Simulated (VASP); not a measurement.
# CaSe (Pm-3m) in VASP: settings compared, part 2 of 3

VASP 6.6.1.

## 4. Single point, HSE06

File POSCAR:

```
CaSe
1.0
    3.6347849189      0.0000000000      0.0000000000
    0.0000000000      3.6347849189      0.0000000000
    0.0000000000      0.0000000000      3.6347849189
Ca Se
1 1
Direct
    0.0000000000      0.0000000000      0.0000000000
    0.5000000000      0.5000000000      0.5000000000
```

File INCAR.step1:

```
  PREC = Accurate
  ENCUT = 520
  EDIFF = 1E-5
  ISMEAR = 0
  SIGMA = 0.2
  LREAL = F
  LASPH = T
  NELM = 80
  ALGO = Normal
  ISIF = 2
  LWAVE = T
  LCHARG = F
  NBANDS = 15
  GGA = PE
```

File INCAR.step2:

```
  PREC = Accurate
  ENCUT = 520
  EDIFF = 1E-7
  ISMEAR = 0
  SIGMA = 0.2
  LREAL = F
  LASPH = T
  NELM = 80
  ALGO = Normal
  ISIF = 2
  LWAVE = F
  LCHARG = F
  GGA = PE
  LHFCALC = T
  HFSCREEN = 0.2079
  PRECFOCK = Normal
  NBANDS = 15
  ISTART = 1
```

File KPOINTS:

```
Automatic mesh
0
Gamma
  4 4 4
```

Potentials or basis: VASP PAW PBE potentials, release 64 (Ca_sv, Se).

Launch:

```bash
cat potpaw_PBE.64/Ca_sv/POTCAR potpaw_PBE.64/Se/POTCAR > POTCAR
cp INCAR.step1 INCAR
mpirun -np 1 vasp_std > vasp.out
cp INCAR.step2 INCAR
mpirun -np 1 vasp_std > vasp.out
```

OUTCAR:

```text
PREC = Accurate
   ENCUT = 520
   EDIFF = 1E-7
   ISMEAR = 0
   LREAL = F
   LASPH = T
   NELM = 80
   ISIF = 2
   GGA = PE
   LHFCALC = T
   HFSCREEN = 0.2079
   PRECFOCK = Normal
   ISTART = 1

 ion  position               nearest neighbor table
   1  0.000  0.000  0.000-
   2  0.500  0.500  0.500-

  LATTYP: Found a simple cubic cell.
 ALAT       =     3.6347849189

  Lattice vectors:

 A1 = (   3.6347849189,   0.0000000000,   0.0000000000)
 A2 = (   0.0000000000,   3.6347849189,   0.0000000000)
 A3 = (   0.0000000000,   0.0000000000,   3.6347849189)

Analysis of symmetry for initial positions (statically):
=====================================================================
 Subroutine PRICEL returns:
 Original cell was already a primitive cell.

 Routine SETGRP: Setting up the symmetry group for a
 simple cubic supercell.

 Subroutine GETGRP returns: Found 48 space group operations
 (whereof 48 operations were pure point group operations)
 out of a pool of 48 trial point group operations.

The static configuration has the point symmetry O_h .

Analysis of symmetry for dynamics (positions and initial velocities):
=====================================================================
 Subroutine PRICEL returns:
 Original cell was already a primitive cell.

 Routine SETGRP: Setting up the symmetry group for a
 simple cubic supercell.

 Subroutine GETGRP returns: Found 48 space group operations
 (whereof 48 operations were pure point group operations)
 out of a pool of 48 trial point group operations.

The dynamic configuration has the point symmetry O_h .

 Subroutine INISYM returns: Found 48 space group operations
 (whereof 48 operations are pure point group operations),
 and found     1 'primitive' translations

----------------------------------------------------------------------------------------

                                     Primitive cell

  volume of cell :      48.0215

  direct lattice vectors                    reciprocal lattice vectors
     3.634784919  0.000000000  0.000000000     0.275119442  0.000000000  0.000000000
     0.000000000  3.634784919  0.000000000     0.000000000  0.275119442  0.000000000
     0.000000000  0.000000000  3.634784919     0.000000000  0.000000000  0.275119442

  length of vectors
     3.634784919  3.634784919  3.634784919     0.275119442  0.275119442  0.275119442

  position of ions in fractional coordinates (direct lattice)
     0.000000000  0.000000000  0.000000000
     0.500000000  0.500000000  0.500000000

  ion indices of the primitive-cell ions
   primitive index   ion index
                 1           1
                 2           2

----------------------------------------------------------------------------------------

 KPOINTS: Automatic mesh

Automatic generation of k-mesh.
 Grid dimensions read from file:
 generate k-points for:    4    4    4

 Generating k-lattice:

  Cartesian coordinates                     Fractional coordinates (reciprocal lattice)
[... 31 lines left out ...]
   dimension x,y,z NGXF=    56 NGYF=   56 NGZF=   56
   ions per type =               1   1
   NGX,Y,Z   is equivalent  to a cutoff of  12.81, 12.81, 12.81 a.u.
   NGXF,Y,Z  is equivalent  to a cutoff of  25.61, 25.61, 25.61 a.u.
 SYSTEM =  unknown system
   PREC   = accura    normal or accurate (medium, high low for compatibility)
   ISTART =      1    job   : 0-new  1-cont  2-samecut
   ICHARG =      0    charge: 1-file 2-atom 10-const
   ISPIN  =      1    spin polarized calculation?
   LNONCOLLINEAR =      F non collinear calculations
   LSORBIT =      F    spin-orbit coupling
   LASPH  =      T    aspherical Exc in radial PAW
   ENCUT  =  520.0 eV  38.22 Ry    6.18 a.u.   6.76  6.76  6.76*2*pi/ulx,y,z
   NELM   =     80;   NELMIN=  2; NELMDL=  0     # of ELM steps
   EDIFF  = 0.1E-06   stopping-criterion for ELM
   LREAL  =      F    real-space projection
   EDIFFG = 0.1E-05   stopping-criterion for IOM
   NSW    =      0    number of steps for IOM
   IBRION =     -1    ionic relax: 0-MD 1-quasi-New 2-CG
   NFREE  =      0    steps in history (QN), initial steepest desc. (CG)
   ISIF   =      2    stress and relaxation
   ISYM   =      3    0-nonsym 1-usesym 2-fastsym
   POTIM  = 0.5000    time-step for ionic-motion
   TEBEG  =    0.0;   TEEND  =   0.0 temperature during run
   PSTRESS=    0.0 pullay stress
   NELECT =      16.0000    total number of electrons
   NUPDOWN=      -1.0000    fix difference up-down
   EMIN   =  10.00;   EMAX   =-10.00  energy-range for DOS
   EFERMI =   0.00;   METHOD = LEGACY
   ISMEAR =     0;   SIGMA  =   0.20  broadening in eV -4-tet -1-fermi 0-gaus
   EFERMI_NEDOS =   21; number of points for ismear=-14 and -15
   IALGO  =     38    algorithm
   IMIX   =      1    mixing-type and parameters
     AMIX     =   0.40;   BMIX     =  1.00
     AMIX_MAG =   1.60;   BMIX_MAG =  1.00
  volume/ion in A,a.u.               =      24.01       162.03
  Fermi-wavevector in a.u.,A,eV,Ry     =   1.134931  2.144709 17.525233  1.288068
  Thomas-Fermi vector in A             =   2.271635
   LORBIT       =      0    0 simple, 1 ext, 2 COOP (PROOUT), +10 PAW based schemes
   GGA     = PE    functional components
   LHFCALC =     T    Hartree Fock is set to
   PRECFOCK=normal    Normal, Fast or Accurate (Low or Medium for compatibility)
   ENCUT4O =  -1.0   cutoff for four orbital integrals eV
   NKREDX  =     1    reduce k-point grid by
   NKREDY  =     1    reduce k-point grid by
   NKREDZ  =     1    reduce k-point grid by
   AEXX    =    0.2500 exact exchange contribution
   HFSCREEN=    0.2079 screening length (either q_TF or 0.3 A-1)
   HFSCREENC=   0.2079 screening length for correlation (either q_TF or 0.3 A-1)
   ENCUTFOCK=  -1.0 apply spherical cutoff to Coloumb kernel
   IVDW    =     0    specifies the selected vdW correction
   LEPSILON=     F    determine dielectric tensor
   LRPA    =     F    only Hartree local field effects (RPA)
 non-spin polarized calculation
 Gauss-broadening in eV      SIGMA  =   0.20
  energy-cutoff  :      520.00
  volume of cell :       48.02
 maximum number of plane-waves:      1328
 NGX is ok and might be reduce to    28

 number of electron      16.0000007 magnetization

 Free energy of the ion-electron system (eV)
  ---------------------------------------------------
  ext. energy  EPLUGINS =         0.00000000
  ---------------------------------------------------
  free energy    TOTEN  =        -9.89182235 eV

  energy without entropy =       -9.89182234  energy(sigma->0) =       -9.89182234

 E-fermi :   4.6023     XC(G=0):  -7.9556

 val. band max:        3.8313756697   @ k =   0.5000   0.5000   0.0000
 cond. band min:       5.3741085636   @ k =   0.5000   0.5000   0.0000
 fundamental gap:      1.5427328939
 Fermi energy:         4.6023222119

 k-point     1 :       0.0000    0.0000    0.0000
  band No.  band energies     occupation
      1     -40.7845      2.00000
      2     -20.2454      2.00000
      3     -20.2454      2.00000
      4     -20.2454      2.00000
      5     -10.4286      2.00000
      6       2.8555      2.00000
      7       2.8555      2.00000
      8       2.8555      2.00000
      9       5.8486      0.00000
     10       5.8486      0.00000
     11       6.7433      0.00000
     12       9.6118      0.00000
     13       9.6118      0.00000
     14       9.6118      0.00000
[... 149 lines left out ...]
      2     -20.3597      2.00000
      3     -20.3597      2.00000
      4     -20.3597      2.00000
      5      -8.5961      2.00000
      6      -0.1866      2.00000
      7      -0.1866      2.00000
      8      -0.1866      2.00000
      9       8.4226      0.00000
     10       8.4226      0.00000
     11       8.4226      0.00000
     12      10.8891      0.00000
     13      10.8891      0.00000
     14      11.1532      0.00000
     15      11.1532      0.00000

------------------------ aborting loop because EDIFF is reached ----------------------------------------

  FORCE on cell =-STRESS in cart. coord.  units (eV):
  Direction    XX          YY          ZZ          XY          YZ          ZX
  --------------------------------------------------------------------------------------
  -------------------------------------------------------------------------------------
  Total        0.1383238      0.1383238      0.1383238      0.0000000      0.0000000     -0.0000000
  in kB        4.6149955      4.6149955      4.6149955      0.0000000      0.0000000     -0.0000000
  external PRESSURE =       4.6149955 kB  Pullay stress =       0.0000000 kB

 VOLUME and BASIS-vectors are now :
 -----------------------------------------------------------------------------
  energy-cutoff  :      520.00
  volume of cell :       48.02
      direct lattice vectors                 reciprocal lattice vectors
     3.634784919  0.000000000  0.000000000     0.275119442  0.000000000  0.000000000
     0.000000000  3.634784919  0.000000000     0.000000000  0.275119442  0.000000000
     0.000000000  0.000000000  3.634784919     0.000000000  0.000000000  0.275119442

 POSITION                                       TOTAL-FORCE (eV/Angst)
 -----------------------------------------------------------------------------------
      0.00000      0.00000      0.00000         0.000000      0.000000      0.000000
      1.81739      1.81739      1.81739         0.000000      0.000000      0.000000
 -----------------------------------------------------------------------------------
    total drift:                                0.000001      0.000001      0.000001

  FREE ENERGIE OF THE ION-ELECTRON SYSTEM (eV)
  ---------------------------------------------------
  free  energy   TOTEN  =        -9.8918223462 eV

  energy  without entropy=       -9.8918223425  energy(sigma->0) =       -9.89182234
```

Run time: 4.9 min. Hardware: 1 thread of Intel Xeon Platinum 8559C (Emerald Rapids), shared host; peak memory 0.27 GiB.

Results:

```yaml
Free_energy: -9.8918 eV
Pressure: 0.5 GPa
Band_gap_on_the_k_mesh: 1.54 eV
```

Caveat: the k points lie up to 0.43 Å⁻¹ apart; the structure was generated, so it needn't be the stable form of CaSe; the PAW data sets were made with another functional, which shifts forces and pressure a little.

[end of part 2 of 3]
